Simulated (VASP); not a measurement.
Wanted: the native input for a VASP 6.6.1 run.

```yaml
Task: single point
Functional: PBEsol
Potentials_or_basis: VASP PAW PBE potentials, release 64 (O, H, Mg, Cl)
Cutoff: 520 eV
k_mesh: 1 × 1 × 1
Occupations: fermi-dirac, width 0.05 eV
Spin: no spin polarisation
Dipole_correction: no
Further_INCAR_settings: LREAL = Auto; ALGO = Normal; EDIFF = 1e-06; NBANDS = 70
```

The structure of MgH20Cl2O10 lies in POSCAR:

```
MgH20Cl2O10
1.0
    7.3567940000      0.0000000000      0.0000000000
    0.0000000000      7.3567940000      0.0000000000
    0.0000000000      0.0000000000      7.3567940000
O H Mg Cl
10 20 1 2
Direct
    0.6219149265      0.2746576838      0.1062963024
    0.1171298258     -0.1948267139      0.1633048309
    0.2908060223      0.5046219862      0.5470589499
    0.3282679928      0.4823024812      0.2073049755
    0.5487444667      0.8266372553      0.0949190639
    0.9002562801      0.0574978720      0.8943161926
    0.2573811364      0.2563072991      0.8300218818
    0.4974177611      0.5523737650      0.8535919315
    0.7371417495      0.6445470676      0.3804918284
    0.3123099546      1.0209338470      0.3505874978
    0.6699657487      0.2590394675     -0.0195329650
    0.5815848588      0.1398978957      0.1134053774
    0.1757151281     -0.0987522554      0.2541868102
    0.0522374284     -0.1243748296      0.0581231444
    0.1561957559      0.5415538345      0.5687667753
    0.2994510924      0.3680271597      0.5846296634
    0.2804210638      0.4516369495      0.3252911526
    0.3977275971      0.3714933434      0.1798201771
    0.6341077377      0.8591106398     -0.0004077863
    0.6202430026      0.7495248610      0.1757287210
    0.9715373300      0.0162298958      0.7879927044
    0.9252671748      0.1938888054      0.8836865624
    0.1421814992      0.3267591834      0.8328492003
    0.2343004303      0.1275419700      0.8354046613
    0.4620626865      0.5653685559      0.7240382156
    0.6320416203      0.5386585515      0.8531161808
    0.7956183087      0.5895230993      0.4862580086
    0.8356085545      0.7169971050      0.3310273470
    0.4345235166      0.9834175050      0.3276563133
    0.2934974121      0.9939655779      0.4805218143
    0.3043717141      0.6396808175      0.0091072280
    0.2640960179      0.8745521487      0.7742638981
    0.9442972034      0.5213412255      0.8376338932
```

One way to write it, as run:

INCAR

```
PREC = Accurate ; ENCUT = 520
EDIFF = 1E-6 ; ISMEAR = -1
SIGMA = 0.05 ; LREAL = Auto
LASPH = True ; NELM = 120
ALGO = Normal ; ISIF = 2
LWAVE = False ; LCHARG = False
GGA = PS ; NBANDS = 70
GGA_COMPAT = False
```

KPOINTS

```
regular mesh
0
Gamma
  1 1 1
```

Potentials or basis: VASP PAW PBE potentials, release 64 (O, H, Mg, Cl).

Command:

```sh
$ cat potpaw_PBE.64/O/POTCAR potpaw_PBE.64/H/POTCAR potpaw_PBE.64/Mg/POTCAR potpaw_PBE.64/Cl/POTCAR > POTCAR
$ mpirun -np 1 vasp_gam > vasp.out
```

It gave:

```yaml
Pressure: -0.3 GPa
Largest_force: 3.131 eV/Å
Band_gap_on_the_k_mesh: 4.14 eV
```

Caveat: the k points lie up to 0.85 Å⁻¹ apart; the atoms stand as in a frame of molecular dynamics; the PAW data sets were made with another functional, which shifts forces and pressure a little.

Run time: 59 s on 1 thread of Intel Xeon 8481C (shared host), peak memory 0.4 GiB.
